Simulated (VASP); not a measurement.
# Ta12HCN in VASP: a series of runs

Ta12HCN is run at these levels: LDA, PBE; tasks: single point.

Program: VASP 6.6.1. These are calculated values, not measurements. Logs are shortened: lines on timing, memory, paths and dates and some standing lists are left out, and cuts for length are marked.

## (1) The cell of the first run

The cell holds a slab with vacuum, 15 atoms: a = 5.720 Å, b = 5.720 Å, c = 24.886 Å, α = 90.00°, β = 90.00°, γ = 109.47°.

## (2) Single point, LDA

The input, INCAR:

```
PREC = Accurate
ENCUT = 520
EDIFF = 1E-6
ISMEAR = -1
SIGMA = 0.05
LREAL = Auto
LASPH = T
NELM = 60
ALGO = Normal
ISIF = 2
LWAVE = F
LCHARG = T
LDIPOL = T
IDIPOL = 3
DIPOL = 0.5 0.5 0.467
LELF = T
LVHAR = T
LVACPOTAV = T
NBANDS = 84
```

The input, KPOINTS:

```
Automatic mesh
0
Gamma
  5 5 1
```

The input, POSCAR:

```
Ta12HCN
1.0
    5.7202017150      0.0000000000      0.0000000000
   -1.9067339050      5.3930578966      0.0000000000
    0.0000000000      0.0000000000     24.8861251426
Ta C N H
12 1 1 1
Direct
    0.2500000000      0.2500000000      0.3214642679
    0.2500000000      0.7500000000      0.3214642679
    0.7500000000      0.2500000000      0.3214642679
    0.7500000000      0.7500000000      0.3214642679
    0.5000000000      0.5000000000      0.4153022020
    0.5000000000      0.0000000000      0.4153022020
    0.0000000000      0.5000000000      0.4153022020
    0.0000000000      0.0000000000      0.4153022020
    0.7500000000      0.7500000000      0.5091401361
    0.7500000000      0.2500000000      0.5091401361
    0.2500000000      0.7500000000      0.5091401361
    0.2500000000      0.2500000000      0.5091401361
    0.2500000000      0.2500000000      0.6729703820
    0.2500000000      0.2500000000      0.6264745939
    0.2500000000      0.2500000000      0.7155041229
```

Potentials or basis: VASP PAW LDA potentials, release 64 (Ta_pv, C, N, H).

Run with:

```sh
> cat potpaw_LDA.64/Ta_pv/POTCAR potpaw_LDA.64/C/POTCAR potpaw_LDA.64/N/POTCAR potpaw_LDA.64/H/POTCAR > POTCAR
> mpirun -np 1 vasp_std > vasp.out
```

OUTCAR:

```text
PREC = Accurate
   ENCUT = 520
   EDIFF = 1E-6
   ISMEAR = -1
   LREAL = Auto
   LASPH = T
   NELM = 60
   ISIF = 2

 ion  position               nearest neighbor table
   1  0.250  0.250  0.321-   5 2.86   8 2.86   3 2.86   3 2.86   2 2.86   2 2.86   7 3.30   6 3.30
                             4 3.30   4 3.30
   2  0.250  0.750  0.321-   6 2.86   7 2.86   4 2.86   4 2.86   1 2.86   1 2.86   5 3.30   8 3.30
                             3 3.30   3 3.30
   3  0.750  0.250  0.321-   6 2.86   7 2.86   1 2.86   1 2.86   4 2.86   4 2.86   5 3.30   8 3.30
                             2 3.30   2 3.30
   4  0.750  0.750  0.321-   5 2.86   8 2.86   2 2.86   2 2.86   3 2.86   3 2.86   7 3.30   6 3.30
                             1 3.30   1 3.30
   5  0.500  0.500  0.415-   1 2.86   4 2.86   9 2.86  12 2.86   7 2.86   7 2.86   6 2.86   6 2.86
                            11 3.30   2 3.30   3 3.30  10 3.30   8 3.30   8 3.30
   6  0.500  0.000  0.415-   2 2.86   3 2.86  10 2.86  11 2.86   8 2.86   8 2.86   5 2.86   5 2.86
                             4 3.30  12 3.30   9 3.30   1 3.30   7 3.30   7 3.30
   7  0.000  0.500  0.415-   2 2.86   3 2.86  10 2.86  11 2.86   5 2.86   5 2.86   8 2.86   8 2.86
                             4 3.30  12 3.30   9 3.30   1 3.30   6 3.30   6 3.30
   8  0.000  0.000  0.415-   1 2.86   4 2.86   9 2.86  12 2.86   6 2.86   6 2.86   7 2.86   7 2.86
                            11 3.30   2 3.30   3 3.30  10 3.30   5 3.30   5 3.30
   9  0.750  0.750  0.509-   5 2.86   8 2.86  11 2.86  11 2.86  10 2.86  10 2.86   7 3.30   6 3.30
                            12 3.30  12 3.30
  10  0.750  0.250  0.509-   6 2.86   7 2.86  12 2.86  12 2.86   9 2.86   9 2.86   5 3.30   8 3.30
                            11 3.30  11 3.30
  11  0.250  0.750  0.509-   6 2.86   7 2.86   9 2.86   9 2.86  12 2.86  12 2.86   5 3.30   8 3.30
                            10 3.30  10 3.30
  12  0.250  0.250  0.509-   5 2.86   8 2.86  10 2.86  10 2.86  11 2.86  11 2.86   7 3.30   6 3.30
                             9 3.30   9 3.30
  13  0.250  0.250  0.673-  15 1.06  14 1.16
  14  0.250  0.250  0.626-  13 1.16
  15  0.250  0.250  0.716-  13 1.06

  LATTYP: Found a base centered orthorhombic cell.
 ALAT       =     6.6051200000
 B/A-ratio  =     1.4142135624
 C/A-ratio  =     3.7677021981

  Lattice vectors:

 A1 = (   5.7202017150,   0.0000000000,   0.0000000000)
 A2 = (  -1.9067339050,   5.3930578966,   0.0000000000)
 A3 = (   0.0000000000,   0.0000000000,  24.8861251426)

Analysis of symmetry for initial positions (statically):
=====================================================================
 Subroutine PRICEL returns:
 Original cell was already a primitive cell.

 Routine SETGRP: Setting up the symmetry group for a
 base centered orthorhombic supercell.

 Subroutine GETGRP returns: Found  4 space group operations
 (whereof  2 operations were pure point group operations)
 out of a pool of  8 trial point group operations.

The static configuration has the point symmetry C_1h.
 The point group associated with its full space group is C_2v.

Analysis of symmetry for dynamics (positions and initial velocities):
=====================================================================
 Subroutine PRICEL returns:
 Original cell was already a primitive cell.

 Routine SETGRP: Setting up the symmetry group for a
 base centered orthorhombic supercell.

 Subroutine GETGRP returns: Found  4 space group operations
 (whereof  2 operations were pure point group operations)
 out of a pool of  8 trial point group operations.

The dynamic configuration has the point symmetry C_1h.
 The point group associated with its full space group is C_2v.

 Subroutine INISYM returns: Found  4 space group operations
 (whereof  2 operations are pure point group operations),
 and found     1 'primitive' translations

----------------------------------------------------------------------------------------

                                     Primitive cell

  volume of cell :     767.7215

  direct lattice vectors                    reciprocal lattice vectors
     5.720201715  0.000000000  0.000000000     0.174819010  0.061807854  0.000000000
    -1.906733905  5.393057897  0.000000000     0.000000000  0.185423561  0.000000000
     0.000000000  0.000000000 24.886125143     0.000000000  0.000000000  0.040183033

  length of vectors
     5.720201715  5.720201715 24.886125143     0.185423561  0.185423561  0.040183033

  position of ions in fractional coordinates (direct lattice)
     0.250000000  0.250000000  0.321464268
     0.250000000  0.750000000  0.321464268
     0.750000000  0.250000000  0.321464268
     0.750000000  0.750000000  0.321464268
     0.500000000  0.500000000  0.415302202
     0.500000000  0.000000000  0.415302202
     0.000000000  0.500000000  0.415302202
     0.000000000  0.000000000  0.415302202
     0.750000000  0.750000000  0.509140136
     0.750000000  0.250000000  0.509140136
     0.250000000  0.750000000  0.509140136
     0.250000000  0.250000000  0.509140136
     0.250000000  0.250000000  0.672970382
     0.250000000  0.250000000  0.626474594
     0.250000000  0.250000000  0.715504123

  ion indices of the primitive-cell ions
   primitive index   ion index
                 1           1
                 2           2
                 3           3
                 4           4
                 5           5
                 6           6
                 7           7
                 8           8
                 9           9
                10          10
                11          11
                12          12
                13          13
                14          14
                15          15

----------------------------------------------------------------------------------------

 KPOINTS: Automatic mesh

Automatic generation of k-mesh.
 Grid dimensions read from file:
 generate k-points for:    5    5    1

 Generating k-lattice:

  Cartesian coordinates                     Fractional coordinates (reciprocal lattice)
     0.034963802  0.012361571  0.000000000     0.200000000  0.000000000  0.000000000
     0.000000000  0.037084712  0.000000000     0.000000000  0.200000000  0.000000000
     0.000000000  0.000000000  0.040183033     0.000000000  0.000000000  1.000000000

  Length of vectors
     0.037084712  0.037084712  0.040183033

  Shift w.r.t. Gamma in fractional coordinates (k-lattice)
     0.000000000  0.000000000  0.000000000

 Subroutine IBZKPT returns following result:
 ===========================================

 Found      9 irreducible k-points:

 Following reciprocal coordinates:
            Coordinates               Weight
  0.000000  0.000000  0.000000      1.000000
  0.200000 -0.000000  0.000000      4.000000
  0.400000 -0.000000  0.000000      4.000000
  0.200000  0.200000  0.000000      2.000000
  0.400000  0.200000  0.000000      4.000000
 -0.400000  0.200000  0.000000      4.000000
 -0.200000  0.200000  0.000000      2.000000
  0.400000  0.400000  0.000000      2.000000
 -0.400000  0.400000  0.000000      2.000000
   k-points           NKPTS =      9   k-points in BZ     NKDIM =      9   number of bands    NBANDS=     84
   number of dos      NEDOS =    301   number of ions     NIONS =     15
   total plane-waves  NPLWV = 442368
   dimension x,y,z NGX =    48 NGY =   48 NGZ =  192
   dimension x,y,z NGXF=    96 NGYF=   96 NGZF=  384
   ions per type =              12   1   1   1
   NGX,Y,Z   is equivalent  to a cutoff of  13.95, 13.95, 12.83 a.u.
   NGXF,Y,Z  is equivalent  to a cutoff of  27.90, 27.90, 25.65 a.u.
 SYSTEM =  unknown system
   PREC   = accura    normal or accurate (medium, high low for compatibility)
   ISTART =      0    job   : 0-new  1-cont  2-samecut
   ICHARG =      2    charge: 1-file 2-atom 10-const
   ISPIN  =      1    spin polarized calculation?
   LNONCOLLINEAR =      F non collinear calculations
   LSORBIT =      F    spin-orbit coupling
   LASPH  =      T    aspherical Exc in radial PAW
   ENCUT  =  520.0 eV  38.22 Ry    6.18 a.u.  10.64 10.64 46.27*2*pi/ulx,y,z
   NELM   =     60;   NELMIN=  2; NELMDL= -5     # of ELM steps
   EDIFF  = 0.1E-05   stopping-criterion for ELM
   LREAL  =      T    real-space projection
   EDIFFG = 0.1E-04   stopping-criterion for IOM
   NSW    =      0    number of steps for IOM
   IBRION =     -1    ionic relax: 0-MD 1-quasi-New 2-CG
   NFREE  =      0    steps in history (QN), initial steepest desc. (CG)
   ISIF   =      2    stress and relaxation
   ISYM   =      2    0-nonsym 1-usesym 2-fastsym
   POTIM  = 0.5000    time-step for ionic-motion
   TEBEG  =    0.0;   TEEND  =   0.0 temperature during run
   PSTRESS=    0.0 pullay stress
   NELECT =     142.0000    total number of electrons
   NUPDOWN=      -1.0000    fix difference up-down
   EMIN   =  10.00;   EMAX   =-10.00  energy-range for DOS
   EFERMI =   0.00;   METHOD = LEGACY
   ISMEAR =    -1;   SIGMA  =   0.05  broadening in eV -4-tet -1-fermi 0-gaus
   EFERMI_NEDOS =   21; number of points for ismear=-14 and -15
   IALGO  =     38    algorithm
   IMIX   =      4    mixing-type and parameters
     AMIX     =   0.40;   BMIX     =  1.00
     AMIX_MAG =   1.60;   BMIX_MAG =  1.00
  volume/ion in A,a.u.               =      51.18       345.39
  Fermi-wavevector in a.u.,A,eV,Ry     =   0.932760  1.762660 11.837618  0.870040
  Thomas-Fermi vector in A             =   2.059391
   LORBIT       =      0    0 simple, 1 ext, 2 COOP (PROOUT), +10 PAW based schemes
   GGA     = CA    functional components
   LHFCALC =     F    Hartree Fock is set to
   AEXX    =    0.0000 exact exchange contribution
   IVDW    =     0    specifies the selected vdW correction
   LEPSILON=     F    determine dielectric tensor
   LRPA    =     F    only Hartree local field effects (RPA)
 non-spin polarized calculation
  energy-cutoff  :      520.00
  volume of cell :      767.72
 maximum number of plane-waves:     20721
 NGX is ok and might be reduce to    48

 dipolmoment           0.000000      0.000000      0.165137 electrons x Angstroem

 number of electron     141.9999996 magnetization

 dipolmoment           0.000000      0.000000     -0.568810 electrons x Angstroem

 Free energy of the ion-electron system (eV)
  ---------------------------------------------------
  ext. energy  EPLUGINS =         0.00000000
  ---------------------------------------------------
  free energy    TOTEN  =      -163.96813632 eV

  energy without entropy =     -163.84193694  energy(sigma->0) =     -163.90503663

 E-fermi :  -0.6905     XC(G=0):  -4.9834

 val. band max:       -0.7002179773   @ k =   0.4000  -0.0000   0.0000
 cond. band min:      -0.6593183031   @ k =  -0.4000   0.2000   0.0000
 fundamental gap:      0.0408996742
 Fermi energy:        -0.6904762037

 k-point     1 :       0.0000    0.0000    0.0000
  band No.  band energies     occupation
      1     -35.0593      2.00000
      2     -35.0468      2.00000
      3     -35.0442      2.00000
      4     -34.9989      2.00000
      5     -34.9883      2.00000
      6     -34.9544      2.00000
[... 763 lines left out ...]
     82       0.7762      0.00000
     83       0.9006      0.00000
 [bands above 83 left out]

------------------------ aborting loop because EDIFF is reached ----------------------------------------

  FORCE on cell =-STRESS in cart. coord.  units (eV):
  Direction    XX          YY          ZZ          XY          YZ          ZX
  --------------------------------------------------------------------------------------
  -------------------------------------------------------------------------------------
  Total      -29.3926791    -28.6971443    -17.5773026      0.9836348      0.0000000      0.0000000
  in kB      -61.3403217    -59.8887924    -36.6825150      2.0527723      0.0000000      0.0000000
  external PRESSURE =     -52.6372097 kB  Pullay stress =       0.0000000 kB

 VOLUME and BASIS-vectors are now :
 -----------------------------------------------------------------------------
  energy-cutoff  :      520.00
  volume of cell :      767.72
      direct lattice vectors                 reciprocal lattice vectors
     5.720201715  0.000000000  0.000000000     0.174819010  0.061807854  0.000000000
    -1.906733905  5.393057897  0.000000000     0.000000000  0.185423561  0.000000000
     0.000000000  0.000000000 24.886125143     0.000000000  0.000000000  0.040183033

 POSITION                                       TOTAL-FORCE (eV/Angst)
 -----------------------------------------------------------------------------------
      0.95337      1.34826      8.00000         0.000000      0.000000      0.859583
      0.00000      4.04479      8.00000        -0.000000      0.000000      0.879112
      3.81347      1.34826      8.00000        -0.000000      0.000000      0.879112
      2.86010      4.04479      8.00000        -0.000000      0.000000      0.818001
      1.90673      2.69653     10.33526         0.015991      0.022614     -0.055383
      2.86010      0.00000     10.33526        -0.022666      0.016027      0.018802
     -0.95337      2.69653     10.33526         0.022666     -0.016027      0.018802
      0.00000      0.00000     10.33526        -0.015991     -0.022614     -0.055383
      2.86010      4.04479     12.67053        -0.000000      0.000000     -0.957919
      3.81347      1.34826     12.67053         0.000000      0.000000     -0.971162
      0.00000      4.04479     12.67053        -0.000000      0.000000     -0.971162
      0.95337      1.34826     12.67053         0.000000      0.000000      0.209605
      0.95337      1.34826     16.74763         0.000000      0.000000     -1.037352
      0.95337      1.34826     15.59053        -0.000000      0.000000     -0.350176
      0.95337      1.34826     17.80613        -0.000000      0.000000      0.715521
 -----------------------------------------------------------------------------------
    total drift:                                0.000000      0.000000     -0.025036

  FREE ENERGIE OF THE ION-ELECTRON SYSTEM (eV)
  ---------------------------------------------------
  free  energy   TOTEN  =      -163.9681363210 eV

  energy  without entropy=     -163.8419369427  energy(sigma->0) =     -163.90503663

 vacuum level on the upper side and lower side of the slab         1.040         4.376
```

Run time: 22 min. Hardware: 1 thread of Intel Xeon 6975P-C (Granite Rapids), shared host; peak memory 0.84 GiB.

What came out:

| Quantity | Value |
| --- | --- |
| Free energy | -163.9681 eV |
| Largest force | 1.037 eV/Å |
| Band gap on the k mesh | zero (bands 71 and 72 overlap by 0.81 eV) |

Forces on the atoms (eV/Å):
```
Ta   0.000  0.000  0.860
Ta   0.000  0.000  0.879
Ta   0.000  0.000  0.879
Ta   0.000  0.000  0.818
Ta   0.016  0.023 -0.055
Ta  -0.023  0.016  0.019
Ta   0.023 -0.016  0.019
Ta  -0.016 -0.023 -0.055
Ta   0.000  0.000 -0.958
Ta   0.000  0.000 -0.971
Ta   0.000  0.000 -0.971
Ta   0.000  0.000  0.210
C    0.000  0.000 -1.037
N    0.000  0.000 -0.350
H    0.000  0.000  0.716
```

Levels at points of the mesh, in eV from the Fermi level:
| k point | band 68 | band 69 | band 70 | band 71 | band 72 | band 73 | band 74 | band 75 |
| --- | --- | --- | --- | --- | --- | --- | --- | --- |
| (0.00, 0.00, 0.00) | -0.03 | 0.11 | 0.34 | 0.57 | 0.59 | 1.05 | 1.09 | 1.20 |

Caveat: spin-orbit coupling is left out, which moves the levels of the heavy elements.

[end of part 1 of 2]

The gap in the log of VASP goes by the Fermi energy; the results here count the filled bands.